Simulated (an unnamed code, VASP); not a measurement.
## Two plane-wave programs on F

```xyz
4
Lattice="3.2856 -1.8302 0.0000 3.2856 1.8302 0.0000 0.0000 0.0000 6.6896" Properties=species:S:1:pos:R:3 pbc="T T T"
F     3.2856   -1.5176    0.6274
F     3.2856   -0.3126    3.9722
F     3.2856    0.3126    2.7174
F     3.2856    1.5176    6.0622
```

Alike in both runs: functional PBEsol; k mesh 8 × 8 × 4; occupations gaussian, width 0.02 eV; no spin polarisation.

The unnamed code relaxed the structure, and its values are those at the end. VASP's run is a single point on that final structure, the one shown.

|  | VASP | unnamed code |
| --- | --- | --- |
| version | VASP 6.6.1 | unnamed code |
| potentials or method | VASP PAW PBE potentials, release 64 (F) | scalar-relativistic, plane waves, PAW |
| plane-wave cutoff (eV) | 520 | 420 |
| valence electrons in the cell | 28 | 28 |

```tsv
	VASP	unnamed code	unnamed code less VASP
gap on the k mesh at the Fermi level (eV)	3.17	3.24	+0.074
least direct gap on the mesh (eV)	3.17	3.24	+0.074
pressure (GPa)	0.3	0.0	-0.32
rms of the force components (eV/Å)	0.250	0.000	-0.2499
```

VASP's potentials were made for PBE, not for PBEsol. One of these differences is far larger than is usual between the two programs; its cause wasn't traced.
